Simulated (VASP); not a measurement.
## Cr: single point with PBEsol+D3(BJ)

Crystal: Cr.

```
Cr
1.0
    -1.46439    1.46439    1.46439
     1.46439   -1.46439    1.46439
     1.46439    1.46439   -1.46439
Cr
1
Direct
  0.00000 0.00000 0.00000
```

* Program: VASP 6.6.1
* Task: single point
* Functional: PBEsol
* Dispersion: D3(BJ)
* Potentials or basis: VASP PAW PBE potentials, release 64 (Cr_pv)
* Cutoff: 500 eV
* k mesh: 12 × 12 × 12, shifted
* Occupations: methfessel-paxton, width 0.01 eV
* Spin: collinear spin, zero start
* Starting moments: [0.0] μB
* Dipole correction: no
* Further INCAR settings: ALGO = Normal; EDIFF = 1e-06; NBANDS = 16

* Pressure: -32.0 GPa
* Band gap on the k mesh: zero (filled and empty bands overlap)
* Net moment: 0.00 μB per cell
* Valence electrons inside the program's atomic spheres: Cr 10.88
* Dispersion energy per atom: -0.421 eV

Levels at points of the mesh, in eV from the Fermi level:
Spin up:
```tsv
k point	band 2	band 3	band 4	band 5	band 6	band 7	band 8	band 9	band 10	band 11
(0.04, 0.04, 0.04)	-42.81	-42.81	-7.26	-1.04	-1.04	-0.60	0.82	0.82	6.93	20.70
```
Spin down:
```
           k point  band 4  band 5  band 6  band 7  band 8  band 9
(0.04, 0.04, 0.04)   -7.26   -1.04   -1.04   -0.60    0.82    0.82
```

It took 16 s on 1 thread of Intel(R) Xeon(R) Platinum 8259CL CPU @ 2.50GHz (Skylake/Cascade Lake), with other jobs on the host, peak memory 0.14 GiB.

Caveat: the cell stands under tension; an empty level that is flat over the whole mesh can mark a ghost state of the potentials, or a narrow d or f band; no moment was typed at the start, so none could form; the PAW data sets were made with another functional, which shifts forces and pressure a little.
